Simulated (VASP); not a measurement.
Here is a VASP 6.6.1 calculation.

POSCAR

```
SnH2
1.0
    0.0000000000      2.6545080103      2.6545080103
    2.6545080103      0.0000000000      2.6545080103
    2.6545080103      2.6545080103      0.0000000000
Sn H
1 2
Direct
    0.0000000000      0.0000000000      0.0000000000
    0.2500000000      0.2500000000      0.2500000000
    0.7500000000      0.7500000000      0.7500000000
```

The input INCAR.step1:

```
SYSTEM = SnH2
ALGO = Normal
EDIFF = 1E-5
ENCUT = 400
GGA = PE
GGA_COMPAT = .False.
ISIF = 2
ISMEAR = -1
LASPH = .True.
LCHARG = .False.
LREAL = .False.
LWAVE = .True.
NBANDS = 15
NELM = 120
PREC = Accurate
SIGMA = 0.02
```

INCAR.step2

```
SYSTEM = SnH2
AEXX = 0.25
ALGO = Normal
EDIFF = 1E-6
ENCUT = 400
GGA = PE
GGA_COMPAT = .False.
ISIF = 2
ISMEAR = -1
ISTART = 1
LASPH = .True.
LCHARG = .False.
LHFCALC = .True.
LREAL = .False.
LWAVE = .False.
NBANDS = 15
NELM = 120
PREC = Accurate
PRECFOCK = Normal
SIGMA = 0.02
```

KPOINTS

```
k-points
0
Gamma
  4 4 4
  0 0 0
```

Potentials or basis: VASP PAW PBE potentials, release 64 (Sn_d, H).

Command:

```bash
$ cat potpaw_PBE.64/Sn_d/POTCAR potpaw_PBE.64/H/POTCAR > POTCAR
$ cp INCAR.step1 INCAR
$ mpirun -np 1 vasp_std > vasp.out
$ cp INCAR.step2 INCAR
$ mpirun -np 1 vasp_std > vasp.out
```

Question: What does it give for the pressure?

Answer: -2.3 GPa.

Question: Predict the band gap on the k mesh.

Answer: Zero (bands 8 and 9 overlap by 6.86 eV).

Caveat: the k points lie up to 0.51 Å⁻¹ apart, too coarse for converged energies and pressures of a metal; the structure was generated, so it needn't be the stable form of SnH2; the PAW data sets were made with another functional, which shifts forces and pressure a little; spin-orbit coupling is left out, which moves the levels of the heavy elements.

Run time: the PBE0 single point behind this (3 atoms in its input) needed 1.8 min (wall time) on one MPI rank of Intel Xeon 8481C. The host was shared with other jobs, which can slow a run.
